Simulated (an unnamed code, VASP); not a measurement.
## Two plane-wave programs on O

```
O
1.0
     0.45691   -1.66242    3.64705
     0.00000   -3.32483    0.00000
     5.70281    0.00000    0.00000
O
4
Direct
  0.15557 0.92221 0.94767
  0.15557 0.42221 0.44767
  0.84443 0.57779 0.55233
  0.84443 0.07779 0.05233
```

Alike in both runs: task single point; functional PBE; k mesh 8 × 8 × 5; occupations fermi-dirac, width 0.05 eV; collinear spin.

|  | VASP | unnamed code |
| --- | --- | --- |
| version | VASP 6.6.1 | unnamed code |
| potentials or method | VASP PAW PBE potentials, release 64 (O) | PAW with the unnamed code's default frozen-core files, scalar-relativistic |
| plane-wave cutoff (eV) | 520 | 420 |
| valence electrons in the cell | 24 | 24 |

```tsv
	VASP	unnamed code	unnamed code less VASP
pressure (GPa)	1.6	0.6	-1.01
traceless stress, the component that is largest in VASP (GPa)	2.50	-1.14	-3.648
rms of the force components (eV/Å)	0.434	0.212	-0.2221
net moment per atom (μB)	0.33	0.00	-0.329
size of the moment on the site where the two differ most (μB)	0.28	0.56	+0.283
```

The net moments are unlike, so the other rows may belong to different states. Site moments also hang on the region over which each program counts them. Atom by atom the forces differ by 0.641 eV/Å (rms over components). The unnamed code's warnings: seeded moment not kept.

Noted on VASP's run: the standard files for N, O and F lose accuracy on very short bonds.

Time and hardware:

- unnamed code: 23 s of wall time on 2 threads of an Arm Neoverse V2, started by `dft run input.yaml --threads 2 --pin off --max-ram 6144MiB --backend cpu --events-out ev --progress --plain --runs-dir out`.

Each time is that of a single run on a host shared with other jobs, which can slow it. A time includes anything else that the run computed. The unnamed code was a development build. These times show the scale of the cost.
